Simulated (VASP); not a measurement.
Here is a VASP 6.6.1 calculation.

INCAR

```
PREC = Accurate ; ENCUT = 500
EDIFF = 1E-6 ; ISMEAR = 0
SIGMA = 0.2 ; LREAL = F
LASPH = T ; NELM = 120
ALGO = Normal ; ISIF = 2
LWAVE = F ; LCHARG = F
GGA = PE ; NBANDS = 40
GGA_COMPAT = F
```

Contents of KPOINTS:

```
regular mesh
0
Gamma
  3 3 3
```

POSCAR

```
HfTe6Mo
1.0
    3.5348810198      2.0408645083      5.7025840231
   -3.5348810198      2.0408645083      5.7025840231
    0.0000000000     -4.0817290167      5.7025840231
Hf Te Mo
1 6 1
Direct
    0.0000000000      0.0000000000      0.0000000000
    0.4324558217      0.7126530914      0.0844697938
    0.0844697938      0.4324558217      0.7126530914
    0.7126530914      0.0844697938      0.4324558217
    0.5675441783      0.2873469086      0.9155302062
    0.9155302062      0.5675441783      0.2873469086
    0.2873469086      0.9155302062      0.5675441783
    0.5000000000      0.5000000000      0.5000000000
```

Potentials or basis: VASP PAW PBE potentials, release 64 (Hf_pv, Te, Mo_sv).

Run with:

```sh
$ cat potpaw_PBE.64/Hf_pv/POTCAR potpaw_PBE.64/Te/POTCAR potpaw_PBE.64/Mo_sv/POTCAR > POTCAR
$ mpirun -np 1 vasp_std > vasp.out
```

Task: What does it give for the largest force?

Result: 0.039 eV/Å.

Task: Predict the pressure.

Result: -0.2 GPa.

Forces in eV/Å, atoms in the order of the input:
```
Hf   0.000  0.000  0.000
Te   0.024 -0.009  0.029
Te  -0.004  0.025  0.029
Te  -0.020 -0.016  0.029
Te  -0.024  0.009 -0.029
Te   0.004 -0.025 -0.029
Te   0.020  0.016 -0.029
Mo   0.000  0.000  0.000
```

Caveat: the k points lie up to 0.36 Å⁻¹ apart, too coarse for converged energies and pressures of a metal.

Run time: the PBE single point behind this (8 atoms in its input) took 3 min of wall time on one MPI rank of Intel Xeon 8259CL. The host was shared with other jobs.
